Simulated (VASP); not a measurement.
Here is a VASP 6.6.1 calculation.

File INCAR:

```
SYSTEM = Co
PREC = Accurate ; ENCUT = 520
EDIFF = 1E-7 ; ISMEAR = 0
SIGMA = 0.6 ; LREAL = .FALSE.
LASPH = .TRUE. ; NELM = 80
ALGO = Normal ; ISIF = 2
LWAVE = .FALSE. ; LCHARG = .FALSE.
GGA = PE ; NBANDS = 16
```

File KPOINTS:

```
regular mesh
0
G
  15 15 8
  0 0 0
```

File POSCAR:

```
Co
1.0
    2.4583936733      0.0000000000      0.0000000000
   -1.2291968366      2.1290313736      0.0000000000
    0.0000000000      0.0000000000      3.9606917934
Co
2
Direct
    0.3333333333      0.6666666667      0.2500000000
    0.6666666667      0.3333333333      0.7500000000
```

Potentials or basis: VASP PAW PBE potentials, release 64 (Co).

Command:

```bash
$ cat potpaw_PBE.64/Co/POTCAR > POTCAR
$ mpirun -np 1 vasp_std > vasp.out
```

Problem. Estimate the band gap on the k mesh.

Solution. Zero (band 9 reaches 11.26 eV, above the bottom of band 10 at 9.70 eV).

Problem. Predict the pressure.

Solution. 2.2 GPa.

Stress tensor (GPa, compression positive):
```
2.34 0.00 0.00
0.00 2.34 0.00
0.00 0.00 2.04
```

Caveat: the run has no spin polarisation. Spin polarisation is off, so any magnetic state and its effect on volume and gap are missing.

The PBE single point behind this (2 atoms in its input) needed 35 s of wall time on one MPI rank of Intel Xeon Platinum 8259CL (Skylake/Cascade Lake). The host was shared with other jobs, which can slow a run.
